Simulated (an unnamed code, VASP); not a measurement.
## Hf2I3 in VASP and in the unnamed code

The input INCAR:

```
SYSTEM = Hf2I3
  PREC = Accurate
  ENCUT = 600
  EDIFF = 1E-6
  ISMEAR = 0
  SIGMA = 0.1
  LREAL = .False.
  LASPH = .True.
  NELM = 60
  ALGO = Normal
  ISIF = 3
  LWAVE = .False.
  LCHARG = .False.
  GGA = PE
  IBRION = 2
  NSW = 90
  EDIFFG = -0.04
```

File KPOINTS:

```
Automatic mesh
0
Gamma
  6 6 2
  0 0 0
```

The input POSCAR:

```
Hf2I3
1.0
    4.9450582777      0.0000000000      0.0000000000
   -2.4725291388      4.2825460917      0.0000000000
    0.0000000000      0.0000000000      7.6937074219
Hf I
2 3
Direct
    0.3333333333      0.6666666667      0.2450000000
    0.6666666667      0.3333333333      0.7550000000
    0.0000000000      0.0000000000      0.0000000000
    0.3333333333      0.6666666667      0.6450000000
    0.6666666667      0.3333333333      0.3550000000
```

Input for the unnamed code:

```yaml
crystal:
  lattice:
    - [4.9450582777, 0.0, 0.0]
    - [-2.4725291388, 4.2825460917, 0.0]
    - [0.0, 0.0, 7.6937074219]
  atoms:
    - { symbol: Hf, position: [0.3333333333, 0.6666666667, 0.245] }
    - { symbol: Hf, position: [0.6666666667, 0.3333333333, 0.755] }
    - { symbol: I, position: [0.0, 0.0, 0.0] }
    - { symbol: I, position: [0.3333333333, 0.6666666667, 0.645] }
    - { symbol: I, position: [0.6666666667, 0.3333333333, 0.355] }
basis:
  ecutwfc: 420
kpoints:
  mp_grid: { grid: [6, 6, 2] }
hamiltonian:
  xc: pbe
scf:
  occupations: { method: gaussian, width: 0.1 }
  lower_state_search: "off"
output:
  forces: true
  stress: true
  eigenvalues: true
relax:
  adjacent_minimum: "off"
  f_tol: 0.04
  max_steps: 70
  cell: { stress_tol: 0.4 }
```

Alike in both runs: task relaxation of cell and atoms; functional PBE; k mesh 6 × 6 × 2; occupations gaussian, width 0.1 eV; no spin polarisation.

|  | VASP | unnamed code |
| --- | --- | --- |
| version | VASP 6.6.1 | unnamed code |
| potentials or method | VASP PAW PBE potentials, release 64 (Hf_pv, I) | scalar-relativistic, plane waves, PAW |
| plane-wave cutoff (eV) | 600 | 420 |
| valence electrons in the cell | 41 | 103 |

|  | VASP | unnamed code | unnamed code less VASP |
| --- | --- | --- | --- |
| gap on the k mesh at the Fermi level, each at its own relaxed structure (eV) | none | none | - |
| relaxed volume (Å³/atom) | 32.60 | 33.86 | +1.255 |
| relaxed length of the cell vector where the two differ most in proportion (Å) | 7.838 | 8.095 | +0.2570 |

A gap of «none» marks a metal or a gap that the smearing closes. VASP's potentials hold 41 valence electrons a cell and the unnamed code's 103, so a difference there can come from the potentials and not from the codes.

The k mesh is coarse, so the values compare programs but aren't converged. Neither program's run includes spin-orbit coupling.

Cost of the runs:

- unnamed code: 71 s of wall time on 1 thread of an Intel Xeon 6975P-C (Granite Rapids), started by `dft run input.yaml --threads 1 --pin off --max-ram 2560MiB --backend cpu --events-out ev --progress --plain --runs-dir out`.

Each time is that of a single run on a shared host, so it is rough. The unnamed code's time covers its whole relaxation, of 14 steps. The unnamed code was a development build.
